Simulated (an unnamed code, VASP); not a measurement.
**One calculation of MgH5W, two programs**

The input INCAR:

```
SYSTEM = MgH5W
  PREC = Accurate
  ENCUT = 600
  EDIFF = 1E-6
  ISMEAR = 0
  SIGMA = 0.1
  LREAL = .FALSE.
  LASPH = .TRUE.
  NELM = 80
  ALGO = Normal
  ISIF = 3
  LWAVE = .FALSE.
  LCHARG = .FALSE.
  GGA = PE
  IBRION = 2
  NSW = 90
  EDIFFG = -0.04
```

File KPOINTS:

```
regular mesh
0
G
  6 6 4
  0 0 0
```

POSCAR

```
MgH5W
1.0
    3.5204057200      0.0000000000      0.0000000000
   -1.7602028600      3.0487607900      0.0000000000
    0.0000000000      0.0000000000      6.6511474600
Mg H W
1 5 1
Direct
    0.0000000000      0.0000000000      0.5000000000
    0.5000000000      0.0000000000      0.0000000000
    0.0000000000      0.5000000000      0.0000000000
    0.5000000000      0.5000000000      0.0000000000
    0.0000000000      0.0000000000      0.7588768600
    0.0000000000      0.0000000000      0.2411231400
    0.0000000000      0.0000000000      0.0000000000
```

Input for the unnamed code:

```yaml
crystal:
  lattice:
    - [3.52040572, 0.0, 0.0]
    - [-1.76020286, 3.04876079, 0.0]
    - [0.0, 0.0, 6.65114746]
  atoms:
    - { symbol: Mg, position: [0.0, 0.0, 0.5] }
    - { symbol: H, position: [0.5, 0.0, 0.0] }
    - { symbol: H, position: [0.0, 0.5, 0.0] }
    - { symbol: H, position: [0.5, 0.5, 0.0] }
    - { symbol: H, position: [0.0, 0.0, 0.75887686] }
    - { symbol: H, position: [0.0, 0.0, 0.24112314] }
    - { symbol: W, position: [0.0, 0.0, 0.0] }
basis:
  ecutwfc: 420
kpoints:
  mp_grid: { grid: [6, 6, 4] }
hamiltonian:
  xc: pbe
scf:
  occupations: { method: gaussian, width: 0.1 }
  lower_state_search: "off"
output:
  forces: true
  stress: true
  eigenvalues: true
relax:
  adjacent_minimum: "off"
  f_tol: 0.04
  max_steps: 70
  cell: { stress_tol: 0.4 }
```

Alike in both runs: task relaxation of cell and atoms; functional PBE; k mesh 6 × 6 × 4; occupations gaussian, width 0.1 eV; no spin polarisation.

|  | VASP | unnamed code |
| --- | --- | --- |
| version | VASP 6.6.1 | unnamed code |
| potentials or method | VASP PAW PBE potentials, release 64 (Mg, H, W_sv), cutoff 600 eV | scalar-relativistic, plane waves, PAW |
| valence electrons in the cell | 21 | 29 |

```csv
,VASP,unnamed code,unnamed code less VASP
"gap on the k mesh at the Fermi level, each at its own relaxed structure (eV)",none,none,-
relaxed volume (Å³/atom),11.73,11.74,+0.007
relaxed cell length with the largest relative difference (Å),7.277,7.281,+0.0042
```

A gap of «none» marks a metal or a gap that the smearing closes. VASP's potentials hold 21 valence electrons a cell and the unnamed code's 29, so a difference there can come from the potentials and not from the codes.

Neither program's run includes spin-orbit coupling. Noted on VASP's run: the volume moved by over 15 %.

How long it took:

|  | unnamed code | VASP |
| --- | --- | --- |
| wall time | 11 s | not given |
| run on | 1 thread | 1 core |
| processor | Arm Neoverse V2 | Intel Xeon Platinum 8375C (Ice Lake) |
| launch command | `dft run input.yaml --threads 1 --pin off --max-ram 2048MiB --backend cpu --events-out ev --progress --plain --runs-dir out` | `mpirun -np 1 vasp_std > vasp.out` |

Each time is that of a single run on a host shared with other jobs, which can slow it. The unnamed code's time covers its whole relaxation, of 6 steps. The unnamed code was a development build. These times show the scale of the cost.
